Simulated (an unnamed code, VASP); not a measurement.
## Cu3AgIr2Pd4Pt2: VASP beside the unnamed code

```
Cu Pd Ag Ir Pt
1.0
    -3.85571   -3.86345   -0.01914
     0.01415    3.86844    3.92616
    -3.86712    3.85572   -3.92758
Cu Pd Ag Ir Pt
3 4 1 2 2
Cartesian
  -5.7775 0.0086 -1.9913
  -3.8591 -0.0002 -0.0327
  -5.7791 3.8365 -1.9882
  -5.7877 5.7510 -0.0093
  -3.8497 1.9544 -1.9799
  -3.8598 5.7493 -1.9824
  -1.9065 3.8647 1.9381
  -3.8355 1.9309 1.9406
  -0.0191 3.8418 3.9031
  -3.7994 3.8663 -0.0133
  -1.9126 1.9105 -0.0107
  -5.7786 1.9860 -0.0514
```

Alike in both runs: task single point; functional PBE; k mesh 7 × 7 × 5; occupations gaussian, width 0.1 eV; no spin polarisation.

```csv
,VASP,unnamed code
version,VASP 6.6.1,unnamed code
potentials or method,"VASP PAW PBE potentials, release 64 (Cu, Pd, Ag, Ir, Pt)","scalar-relativistic, plane waves, PAW"
plane-wave cutoff (eV),600,420
valence electrons in the cell,122,218
```

|  | VASP | unnamed code | unnamed code less VASP |
| --- | --- | --- | --- |
| gap on the k mesh at the Fermi level (eV) | none | none | - |
| pressure (GPa) | 0.6 | 0.7 | +0.10 |
| traceless stress, the component that is largest in VASP (GPa) | -0.53 | -0.52 | +0.013 |
| rms of the force components (eV/Å) | 0.051 | 0.051 | 0.0000 |

Atom by atom the forces differ by 0.003 eV/Å (rms over components). A gap of «none» marks a metal or a gap that the smearing closes. With one functional, cell and mesh, what is left measures potentials, basis and numerics. VASP's potentials hold 122 valence electrons a cell and the unnamed code's 218, so a difference there can come from the potentials and not from the codes.

Neither program's run includes spin-orbit coupling.

Run times:

- unnamed code: 133 s of wall time on 4 threads of an Arm Neoverse V1, started by `dft run input.yaml --threads 4 --pin off --max-ram 9216MiB --backend cpu --events-out ev --progress --plain --runs-dir out`.

Each time is that of a single run on a shared host, so it is rough. A run may also have computed things that aren't shown. The unnamed code was a development build.
